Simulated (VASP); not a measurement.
A run of VASP 6.6.1:

Contents of INCAR:

```
PREC = Accurate
ENCUT = 520
EDIFF = 1E-6
ISMEAR = 0
SIGMA = 0.01
LREAL = False
LASPH = True
NELM = 80
ALGO = Normal
ISIF = 2
LWAVE = False
LCHARG = False
NBANDS = 15
```

KPOINTS

```
regular mesh
0
Gamma
  6 6 6
```

POSCAR

```
BaTe
1.0
    0.0000000000      3.5323793482      3.5323793482
    3.5323793482      0.0000000000      3.5323793482
    3.5323793482      3.5323793482      0.0000000000
Ba Te
1 1
Direct
    0.0000000000      0.0000000000      0.0000000000
    0.5000000000      0.5000000000      0.5000000000
```

Potentials or basis: VASP PAW LDA potentials, release 64 (Ba_sv, Te).

Launch:

```console
$ cat potpaw_LDA.64/Ba_sv/POTCAR potpaw_LDA.64/Te/POTCAR > POTCAR
$ mpirun -np 1 vasp_std > vasp.out
```

Hardware: 1 thread of Intel(R) Xeon(R) Platinum 8275CL CPU @ 3.00GHz (Skylake/Cascade Lake) (shared host).

**Question.** How long does it take, and how much memory?

**Answer.** It took 21 s on 1 thread of Intel(R) Xeon(R) Platinum 8275CL CPU @ 3.00GHz (Skylake/Cascade Lake), with other jobs on the host, peak memory 0.2 GiB. Counts: scf iterations 13, k points 16.
